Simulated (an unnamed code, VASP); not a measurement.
**HgTe: VASP beside the unnamed code**

```
Hg Te
1.0
     2.99822   -3.40626    0.00000
     2.99822    3.40626    0.00000
     0.00000    0.00000    5.49955
Hg Te
2 2
Direct
  0.35875 0.64125 0.75000
  0.64125 0.35875 0.25000
  0.82279 0.17721 0.75000
  0.17721 0.82279 0.25000
```

Alike in both runs: functional BLYP; dispersion D3(BJ); k mesh 4 × 4 × 4; no spin polarisation.

The unnamed code relaxed the structure, and its values are those at the end. VASP's run is a single point on that final structure, the one shown.

|  | VASP | unnamed code |
| --- | --- | --- |
| version | VASP 6.6.1 | unnamed code |
| potentials or method | VASP PAW PBE potentials, release 64 (Hg, Te), cutoff 520 eV | plane waves, PAW |
| occupations | gaussian, width 0.1 eV | gaussian |
| valence electrons in the cell | 36 | 72 |

```csv
,VASP,unnamed code,unnamed code less VASP
pressure (GPa),0.3,0.0,-0.35
rms of the force components (eV/Å),0.010,0.002,-0.0073
```

VASP's potentials were made for PBE, not for BLYP. VASP's potentials hold 36 valence electrons a cell and the unnamed code's 72, so a difference there can come from the potentials and not from the codes.

Neither program's run includes spin-orbit coupling.
